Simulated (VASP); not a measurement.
Write the native input for VASP 6.6.1 that does the following.

```
Task                   : single point
Functional             : PBE
Potentials or basis    : VASP PAW PBE potentials, release 64 (Mg, Ni, S)
Cutoff                 : 520 eV
k mesh                 : 10 × 10 × 4
Occupations            : gaussian, width 0.1 eV
Spin                   : no spin polarisation
Dipole correction      : no
Further INCAR settings : ALGO = Normal; EDIFF = 1e-06; NBANDS = 38
```

The structure of MgNi3S4 lies in POSCAR:

```
MgNi3S4
1.0
    3.7880036681      0.0000000000      0.0000000000
    0.0000000000      3.7880036681      0.0000000000
    0.0000000000      0.0000000000     10.4284349145
Mg Ni S
1 3 4
Direct
    0.5000000000      0.5000000000      0.5000000000
    0.0000000000      0.0000000000      0.7716677527
    0.5000000000      0.5000000000      0.0000000000
    0.0000000000      0.0000000000      0.2283322473
    0.5000000000      0.0000000000      0.8856834950
    0.0000000000      0.5000000000      0.1143165050
    0.5000000000      0.0000000000      0.3458379946
    0.0000000000      0.5000000000      0.6541620054
```

The input as run:

INCAR

```
PREC = Accurate
ENCUT = 520
EDIFF = 1E-6
ISMEAR = 0
SIGMA = 0.1
LREAL = F
LASPH = T
NELM = 60
ALGO = Normal
ISIF = 2
LWAVE = F
LCHARG = F
GGA = PE
NBANDS = 38
```

KPOINTS

```
Automatic mesh
0
Gamma
  10 10 4
```

Potentials or basis: VASP PAW PBE potentials, release 64 (Mg, Ni, S).

Command:

```bash
$ cat potpaw_PBE.64/Mg/POTCAR potpaw_PBE.64/Ni/POTCAR potpaw_PBE.64/S/POTCAR > POTCAR
$ mpirun -np 1 vasp_std > vasp.out
```

Results of the run:

| Quantity | Value |
| --- | --- |
| Pressure | -4.5 GPa |
| Largest force | 0.018 eV/Å |
| Band gap on the k mesh | zero (bands 28 and 29 overlap by 1.41 eV) |

Caveat: the cell stands under tension; the run has no spin polarisation.

It took 4.2 min on 1 thread of Intel(R) Xeon(R) 6975P-C (Granite Rapids) (shared host), peak memory 0.43 GiB.
